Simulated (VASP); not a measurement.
# TiAl19 in VASP: notebook

TiAl19 is run at these levels: r2SCAN+rVV10; tasks: single point.

All numbers are computed with VASP 6.6.1; they aren't measurements. Logs are shortened: lines on timing, memory, paths and dates and some standing lists are left out, and cuts for length are marked.

## Step 1: The cell of the first run

The cell holds a slab with vacuum, 20 atoms: a = 5.637 Å, b = 5.637 Å, c = 21.206 Å, α = 90.00°, β = 90.00°, γ = 120.00°.

## Step 2: Single point, r2SCAN+rVV10

File POSCAR:

```
TiAl19
1.0
    5.6372161073      0.0000000286      0.0000000000
   -2.8186080784      4.8819723413      0.0000000000
    0.0000000000      0.0000000000     21.2055429629
Al Ti
19 1
Direct
    0.0000000000      0.0000000000      0.2794910371
   -0.0028441011      0.4985779495      0.2786745446
    0.5014220505      1.0028441011      0.2786745446
    0.5014220505      0.4985779495      0.2786745446
    0.3360910925      0.1680455462      0.3902405233
    0.3333333333      0.6666666667      0.3891270195
    0.8319544538      0.1680455462      0.3902405233
    0.8319544538      0.6639089075      0.3902405233
    0.6666666718      0.8333333359      0.4999990466
    0.1666666641      0.3333333282      0.4999990466
    0.1666666641      0.8333333359      0.4999990466
   -0.0027567650      0.4986216175      0.6097581393
    0.0000000000      0.0000000000      0.6108713019
    0.5013783825      0.4986216175      0.6097581393
    0.5013783825      0.0027567650      0.6097581393
    0.3333333333      0.6666666667      0.7205069770
    0.3361776939      0.1680888469      0.7213235138
    0.8319111531      0.6638223061      0.7213235138
    0.8319111531      0.1680888469      0.7213235138
    0.6666666667      0.3333333333      0.4999976574
```

File INCAR.step1:

```
PREC = Accurate
ENCUT = 440
ISMEAR = 1
SIGMA = 0.1
LREAL = F
LASPH = T
NELM = 120
LDIPOL = T
IDIPOL = 3
DIPOL = 0.5 0.5 0.500
NBANDS = 50
GGA = PE
ALGO = Normal
EDIFF = 1E-5
LWAVE = T
LCHARG = F
GGA_COMPAT = F
NELMDL = -8
```

File INCAR.step2:

```
PREC = Accurate
ENCUT = 440
EDIFF = 1E-6
ISMEAR = 1
SIGMA = 0.1
LREAL = F
LASPH = T
NELM = 120
ALGO = Normal
ISIF = 2
LWAVE = F
LCHARG = T
LDIPOL = T
IDIPOL = 3
DIPOL = 0.5 0.5 0.500
METAGGA = R2SCAN
LMIXTAU = T
LUSE_VDW = T
IVDW_NL = 2
BPARAM = 11.95
CPARAM = 0.0093
LELF = T
LVHAR = T
LVACPOTAV = T
NBANDS = 50
ISTART = 1
GGA_COMPAT = F
```

File KPOINTS:

```
Automatic mesh
0
Gamma
  6 6 1
```

Potentials or basis: VASP PAW PBE potentials, release 64 (Al, Ti_sv).

The run is started by

```bash
cat potpaw_PBE.64/Al/POTCAR potpaw_PBE.64/Ti_sv/POTCAR > POTCAR
cp INCAR.step1 INCAR
mpirun -np 1 vasp_std > vasp.out
cp INCAR.step2 INCAR
mpirun -np 1 vasp_std > vasp.out
```

OUTCAR:

```text
PREC = Accurate
   ENCUT = 440
   EDIFF = 1E-6
   ISMEAR = 1
   LREAL = F
   LASPH = T
   NELM = 120
   ISIF = 2
   METAGGA = R2SCAN
   IVDW_NL = 2
   BPARAM = 11.95
   ISTART = 1

 ion  position               nearest neighbor table
   1  0.000  0.000  0.279-   3 2.82   2 2.82   4 2.82   4 2.82   3 2.82   2 2.82   7 2.86   5 2.86
                             8 2.86
   2  0.997  0.499  0.279-   4 2.79   3 2.79   1 2.82   1 2.82   4 2.84   3 2.84   6 2.86   8 2.86
                             7 2.86
   3  0.501  0.003  0.279-   4 2.79   2 2.79   1 2.82   1 2.82   4 2.84   2 2.84   6 2.86   5 2.86
                             7 2.86
   4  0.501  0.499  0.279-   2 2.79   3 2.79   1 2.82   1 2.82   2 2.84   3 2.84   6 2.86   8 2.86
                             5 2.86
   5  0.336  0.168  0.390-   7 2.80   8 2.80   6 2.82   6 2.82  20 2.83   7 2.84   8 2.84  11 2.84
                            10 2.84   3 2.86   4 2.86   1 2.86
   6  0.333  0.667  0.389-   8 2.82   5 2.82   7 2.82   7 2.82   8 2.82   5 2.82  11 2.86   9 2.86
                            10 2.86   4 2.86   2 2.86   3 2.86
   7  0.832  0.168  0.390-   5 2.80   8 2.80   6 2.82   6 2.82  20 2.83   5 2.84   8 2.84  10 2.84
                             9 2.84   3 2.86   2 2.86   1 2.86
   8  0.832  0.664  0.390-   7 2.80   5 2.80   6 2.82   6 2.82  20 2.83   7 2.84   5 2.84  11 2.84
                             9 2.84   2 2.86   4 2.86   1 2.86
   9  0.667  0.833  0.500-  11 2.82  10 2.82  20 2.82  20 2.82  11 2.82  10 2.82   7 2.84   8 2.84
[... 9 lines left out ...]
  14  0.501  0.499  0.610-  12 2.80  15 2.80  13 2.82  13 2.82  20 2.83  12 2.84  15 2.84  10 2.84
                             9 2.84  18 2.86  17 2.86  16 2.86
  15  0.501  0.003  0.610-  14 2.80  12 2.80  13 2.82  13 2.82  20 2.83  14 2.84  12 2.84   9 2.84
                            11 2.84  17 2.86  19 2.86  16 2.86
  16  0.333  0.667  0.721-  18 2.82  17 2.82  19 2.82  19 2.82  18 2.82  17 2.82  12 2.86  15 2.86
                            14 2.86
  17  0.336  0.168  0.721-  19 2.79  18 2.79  16 2.82  16 2.82  19 2.84  18 2.84  13 2.86  15 2.86
                            14 2.86
  18  0.832  0.664  0.721-  19 2.79  17 2.79  16 2.82  16 2.82  19 2.84  17 2.84  13 2.86  12 2.86
                            14 2.86
  19  0.832  0.168  0.721-  17 2.79  18 2.79  16 2.82  16 2.82  17 2.84  18 2.84  13 2.86  15 2.86
                            12 2.86
  20  0.667  0.333  0.500-  10 2.82   9 2.82  11 2.82  11 2.82  10 2.82   9 2.82   7 2.83   5 2.83
                             8 2.83  12 2.83  15 2.83  14 2.83

  LATTYP: Found a hexagonal cell.
 ALAT       =     5.6372161073
 C/A-ratio  =     3.7617048130

  Lattice vectors:

 A1 = (   5.6372161073,   0.0000000286,   0.0000000000)
 A2 = (  -2.8186080784,   4.8819723413,   0.0000000000)
 A3 = (   0.0000000000,   0.0000000000,  21.2055429629)

Analysis of symmetry for initial positions (statically):
=====================================================================
 Subroutine PRICEL returns:
 Original cell was already a primitive cell.

 Routine SETGRP: Setting up the symmetry group for a
 hexagonal supercell.

 Subroutine GETGRP returns: Found 12 space group operations
 (whereof  6 operations were pure point group operations)
 out of a pool of 24 trial point group operations.

The static configuration has the point symmetry C_3v.
 The point group associated with its full space group is D_3d.

Analysis of symmetry for dynamics (positions and initial velocities):
=====================================================================
 Subroutine PRICEL returns:
 Original cell was already a primitive cell.

 Routine SETGRP: Setting up the symmetry group for a
 hexagonal supercell.

 Subroutine GETGRP returns: Found 12 space group operations
 (whereof  6 operations were pure point group operations)
 out of a pool of 24 trial point group operations.

The dynamic configuration has the point symmetry C_3v.
 The point group associated with its full space group is D_3d.

 Subroutine INISYM returns: Found 12 space group operations
 (whereof  6 operations are pure point group operations),
 and found     1 'primitive' translations

----------------------------------------------------------------------------------------

                                     Primitive cell

  volume of cell :     583.5921

  direct lattice vectors                    reciprocal lattice vectors
     5.637216107  0.000000029  0.000000000     0.177392525  0.102417623  0.000000000
    -2.818608078  4.881972341  0.000000000    -0.000000001  0.204835244  0.000000000
     0.000000000  0.000000000 21.205542963     0.000000000  0.000000000  0.047157482

  length of vectors
[... 60 lines left out ...]
     0.000000000  0.000000000  0.047157482     0.000000000  0.000000000  1.000000000

  Length of vectors
     0.034139207  0.034139207  0.047157482

  Shift w.r.t. Gamma in fractional coordinates (k-lattice)
     0.000000000  0.000000000  0.000000000

 Subroutine IBZKPT returns following result:
 ===========================================

 Found      7 irreducible k-points:

 Following reciprocal coordinates:
            Coordinates               Weight
  0.000000  0.000000  0.000000      1.000000
  0.166667  0.000000  0.000000      6.000000
  0.333333  0.000000  0.000000      6.000000
  0.500000  0.000000  0.000000      3.000000
  0.166667  0.166667  0.000000      6.000000
  0.333333  0.166667  0.000000     12.000000
  0.333333  0.333333  0.000000      2.000000
   k-points           NKPTS =      7   k-points in BZ     NKDIM =      7   number of bands    NBANDS=     50
   number of dos      NEDOS =    301   number of ions     NIONS =     20
   total plane-waves  NPLWV = 240000
   dimension x,y,z NGX =    40 NGY =   40 NGZ =  150
   dimension x,y,z NGXF=    80 NGYF=   80 NGZF=  300
   ions per type =              19   1
   NGX,Y,Z   is equivalent  to a cutoff of  11.80, 11.80, 11.76 a.u.
   NGXF,Y,Z  is equivalent  to a cutoff of  23.59, 23.59, 23.52 a.u.
 SYSTEM =  unknown system
   PREC   = accura    normal or accurate (medium, high low for compatibility)
   ISTART =      1    job   : 0-new  1-cont  2-samecut
   ICHARG =      0    charge: 1-file 2-atom 10-const
   ISPIN  =      1    spin polarized calculation?
   LNONCOLLINEAR =      F non collinear calculations
   LSORBIT =      F    spin-orbit coupling
   LASPH  =      T    aspherical Exc in radial PAW
   ENCUT  =  440.0 eV  32.34 Ry    5.69 a.u.   9.64  9.64 36.27*2*pi/ulx,y,z
   NELM   =    120;   NELMIN=  2; NELMDL=  0     # of ELM steps
   EDIFF  = 0.1E-05   stopping-criterion for ELM
   LREAL  =      F    real-space projection
   EDIFFG = 0.1E-04   stopping-criterion for IOM
   NSW    =      0    number of steps for IOM
   IBRION =     -1    ionic relax: 0-MD 1-quasi-New 2-CG
   NFREE  =      0    steps in history (QN), initial steepest desc. (CG)
   ISIF   =      2    stress and relaxation
   ISYM   =      2    0-nonsym 1-usesym 2-fastsym
   POTIM  = 0.5000    time-step for ionic-motion
   TEBEG  =    0.0;   TEEND  =   0.0 temperature during run
   PSTRESS=    0.0 pullay stress
   NELECT =      69.0000    total number of electrons
   NUPDOWN=      -1.0000    fix difference up-down
   EMIN   =  10.00;   EMAX   =-10.00  energy-range for DOS
   EFERMI =   0.00;   METHOD = LEGACY
   ISMEAR =     1;   SIGMA  =   0.10  broadening in eV -4-tet -1-fermi 0-gaus
   EFERMI_NEDOS =   21; number of points for ismear=-14 and -15
   IALGO  =     38    algorithm
   IMIX   =      4    mixing-type and parameters
     AMIX     =   0.40;   BMIX     =  1.00
     AMIX_MAG =   1.60;   BMIX_MAG =  1.00
  volume/ion in A,a.u.               =      29.18       196.91
  Fermi-wavevector in a.u.,A,eV,Ry     =   0.803504  1.518402  8.784176  0.645619
  Thomas-Fermi vector in A             =   1.911384
   LORBIT       =      0    0 simple, 1 ext, 2 COOP (PROOUT), +10 PAW based schemes
   METAGGA = R2SCAN    functional components
   LHFCALC =     F    Hartree Fock is set to
   AEXX    =    0.0000 exact exchange contribution
   IVDW_NL    =     2    kernel type
   BPARAM     =11.9500
   IVDW    =     0    specifies the selected vdW correction
   LEPSILON=     F    determine dielectric tensor
   LRPA    =     F    only Hartree local field effects (RPA)
 non-spin polarized calculation
 Methfessel and Paxton  Order N= 1 SIGMA  =   0.10
  energy-cutoff  :      440.00
  volume of cell :      583.59
 maximum number of plane-waves:     12325
 NGX is ok and might be reduce to    40
   NGX = 19   NGY = 19   NGZ = 73

 number of electron      68.9999995 magnetization

 dipolmoment           0.000000      0.000000      0.001459 electrons x Angstroem

 Free energy of the ion-electron system (eV)
  ---------------------------------------------------
  ext. energy  EPLUGINS =         0.00000000
  ---------------------------------------------------
  free energy    TOTEN  =      -137.04183416 eV

  energy without entropy =     -137.03122640  energy(sigma->0) =     -137.03829824

 E-fermi :   2.7829     XC(G=0):  -6.9561

 val. band max:        2.7688682287   @ k =   0.1667   0.1667   0.0000
 cond. band min:       2.8256878098   @ k =   0.5000   0.0000   0.0000
 fundamental gap:      0.0568195811
 Fermi energy:         2.7829323300

 k-point     1 :       0.0000    0.0000    0.0000
  band No.  band energies     occupation
      1     -56.3343      2.00000
      2     -31.6037      2.00000
      3     -31.6037      2.00000
      4     -31.5641      2.00000
      5      -8.6390      2.00000
      6      -8.1212      2.00000
[... 332 lines left out ...]
     45       5.6467      0.00000
     46       5.7863      0.00000
 [bands above 46 left out]

------------------------ aborting loop because EDIFF is reached ----------------------------------------

  FORCE on cell =-STRESS in cart. coord.  units (eV):
  Direction    XX          YY          ZZ          XY          YZ          ZX
  --------------------------------------------------------------------------------------
  -------------------------------------------------------------------------------------
  Total       -9.6579010     -9.6579010     -1.3232343     -0.0000000      0.0000000      0.0000000
  in kB      -26.5145300    -26.5145300     -3.6327703     -0.0000000      0.0000000      0.0000000
  external PRESSURE =     -18.8872768 kB  Pullay stress =       0.0000000 kB

 VOLUME and BASIS-vectors are now :
 -----------------------------------------------------------------------------
  energy-cutoff  :      440.00
  volume of cell :      583.59
      direct lattice vectors                 reciprocal lattice vectors
     5.637216107  0.000000029  0.000000000     0.177392525  0.102417623  0.000000000
    -2.818608078  4.881972341  0.000000000    -0.000000001  0.204835244  0.000000000
     0.000000000  0.000000000 21.205542963     0.000000000  0.000000000  0.047157482

 POSITION                                       TOTAL-FORCE (eV/Angst)
 -----------------------------------------------------------------------------------
      0.00000      0.00000      5.92676         0.000000     -0.000000      0.015689
      4.21589      2.43404      5.90945         0.011875      0.006856      0.044136
      2.81861      0.01388      5.90945         0.000000     -0.013712      0.044136
      1.42133      2.43404      5.90945        -0.011875      0.006856      0.044136
      1.42096      0.82039      8.27526        -0.032770     -0.018920     -0.007066
     -0.00000      3.25465      8.25165         0.000000     -0.000000     -0.035449
[... 12 lines left out ...]
      4.21589      0.82061     15.29606         0.011875     -0.006856     -0.044136
      2.81861      1.62732     10.60272         0.000000     -0.000000     -0.000000
 -----------------------------------------------------------------------------------
    total drift:                               -0.000001      0.000000      0.150002

  FREE ENERGIE OF THE ION-ELECTRON SYSTEM (eV)
  ---------------------------------------------------
  free  energy   TOTEN  =      -137.0418341552 eV

  energy  without entropy=     -137.0312263978  energy(sigma->0) =     -137.03829824

 vacuum level on the upper side and lower side of the slab         6.891         6.881
```

It took 60 min on 1 thread of Oxide Virtual Turin-like, shared host; peak memory 1.4 GiB.

What came out:

```yaml
Free_energy: -137.0418 eV
Largest_force: 0.046 eV/Å
Band_gap_on_the_k_mesh: zero (an odd number of electrons rules out a gap without spin polarisation)
```

Forces in eV/Å, atoms in the order of the input:
```
Al   0.000  0.000  0.016
Al   0.012  0.007  0.044
Al   0.000 -0.014  0.044
Al  -0.012  0.007  0.044
Al  -0.033 -0.019 -0.007
Al   0.000  0.000 -0.035
Al   0.033 -0.019 -0.007
Al   0.000  0.038 -0.007
Al   0.000  0.000  0.000
Al   0.000  0.000  0.000
Al   0.000  0.000  0.000
Al   0.033  0.019  0.007
Al   0.000  0.000  0.035
Al  -0.033  0.019  0.007
Al   0.000 -0.038  0.007
Al   0.000  0.000 -0.016
Al  -0.012 -0.007 -0.044
Al   0.000  0.014 -0.044
Al   0.012 -0.007 -0.044
Ti   0.000  0.000  0.000
```

Levels at points of the mesh, in eV from the Fermi level:
```csv
k point,band 30,band 31,band 32,band 33,band 34,band 35,band 36,band 37,band 38,band 39
"(0.00, 0.00, 0.00)",-1.92,-1.89,-1.89,-1.58,-1.44,-1.27,-0.16,-0.16,0.37,0.55
"(0.50, 0.00, 0.00)",-0.31,-0.29,-0.02,0.04,0.05,0.21,0.25,0.49,0.70,0.78
```

Caveat: the PAW data sets were made with another functional, which shifts forces and pressure a little.

## Step 3: Single point, r2SCAN+rVV10

File POSCAR:

```
TiAl19
1.0
    5.6372161073      0.0000000286      0.0000000000
   -2.8186080784      4.8819723413      0.0000000000
    0.0000000000      0.0000000000     21.2055429629
Al Ti
19 1
Direct
    0.0000000000      0.0000000000      0.2805488358
   -0.0036189135      0.4981905433      0.2795299352
    0.5018094567      1.0036189135      0.2795299352
    0.5018094567      0.4981905433      0.2795299352
    0.3363943840      0.1681971920      0.3907278540
    0.3333333333      0.6666666667      0.3890853465
    0.8318028080      0.1681971920      0.3907278540
    0.8318028080      0.6636056160      0.3907278540
    0.6666666641      0.8333333320      0.4999990733
    0.1666666680      0.3333333359      0.4999990733
    0.1666666680      0.8333333320      0.4999990733
   -0.0030612055      0.4984693972      0.6092702749
    0.0000000000      0.0000000000      0.6109128167
    0.5015306028      0.4984693972      0.6092702749
    0.5015306028      0.0030612055      0.6092702749
    0.3333333333      0.6666666667      0.7194493656
    0.3369522565      0.1684761283      0.7204683392
    0.8315238717      0.6630477435      0.7204683392
    0.8315238717      0.1684761283      0.7204683392
    0.6666666667      0.3333333333      0.4999985014
```

File INCAR.step1:

```
ALGO = Normal
DIPOL = 0.5 0.5 0.500
EDIFF = 1E-5
ENCUT = 440
GGA = PE
GGA_COMPAT = F
IDIPOL = 3
ISMEAR = 1
LASPH = T
LCHARG = F
LDIPOL = T
LREAL = F
LWAVE = T
NBANDS = 50
NELM = 120
NELMDL = -8
PREC = Accurate
SIGMA = 0.1
```

File INCAR.step2:

```
ALGO = Normal
BPARAM = 11.95
CPARAM = 0.0093
DIPOL = 0.5 0.5 0.500
EDIFF = 1E-6
ENCUT = 440
GGA_COMPAT = F
IDIPOL = 3
ISIF = 2
ISMEAR = 1
ISTART = 1
IVDW_NL = 2
LASPH = T
LCHARG = F
LDIPOL = T
LMIXTAU = T
LREAL = F
LUSE_VDW = T
LWAVE = F
METAGGA = R2SCAN
NBANDS = 50
NELM = 120
PREC = Accurate
SIGMA = 0.1
```

File KPOINTS:

```
k-points
0
Gamma
  9 9 1
```

Potentials or basis: VASP PAW PBE potentials, release 64 (Al, Ti_sv).

The run is started by

```bash
cat potpaw_PBE.64/Al/POTCAR potpaw_PBE.64/Ti_sv/POTCAR > POTCAR
cp INCAR.step1 INCAR
mpirun -np 1 vasp_std > vasp.out
cp INCAR.step2 INCAR
mpirun -np 1 vasp_std > vasp.out
```

Wall time 84 min (1 thread of Oxide Virtual Turin-like, shared host); peak memory 1.5 GiB.

Results (log left out):

- Free energy: -137.1926 eV
- Largest force: 0.007 eV/Å
- Band gap on the k mesh: zero (an odd number of electrons rules out a gap without spin polarisation)

Forces on the atoms (eV/Å):
```
Al   0.000  0.000  0.007
Al  -0.002 -0.001  0.004
Al   0.000  0.002  0.004
Al   0.002 -0.001  0.004
Al  -0.003 -0.002 -0.003
Al   0.000  0.000 -0.002
Al   0.003 -0.002 -0.003
Al   0.000  0.004 -0.003
Al   0.000  0.000  0.000
Al   0.000  0.000  0.000
Al   0.000  0.000  0.000
Al   0.003  0.002  0.003
Al   0.000  0.000  0.002
Al  -0.003  0.002  0.003
Al   0.000 -0.004  0.003
Al   0.000  0.000 -0.007
Al   0.002  0.001 -0.004
Al   0.000 -0.002 -0.004
Al  -0.002  0.001 -0.004
Ti   0.000  0.000  0.000
```

Levels at points of the mesh, in eV from the Fermi level:
| k point | band 31 | band 32 | band 33 | band 34 | band 35 | band 36 | band 37 | band 38 |
| --- | --- | --- | --- | --- | --- | --- | --- | --- |
| (0.00, 0.00, 0.00) | -1.92 | -1.92 | -1.60 | -1.45 | -1.27 | -0.16 | -0.16 | 0.37 |

Caveat: the PAW data sets were made with another functional, which shifts forces and pressure a little.

The gap in the log of VASP goes by the Fermi energy; the results here count the filled bands.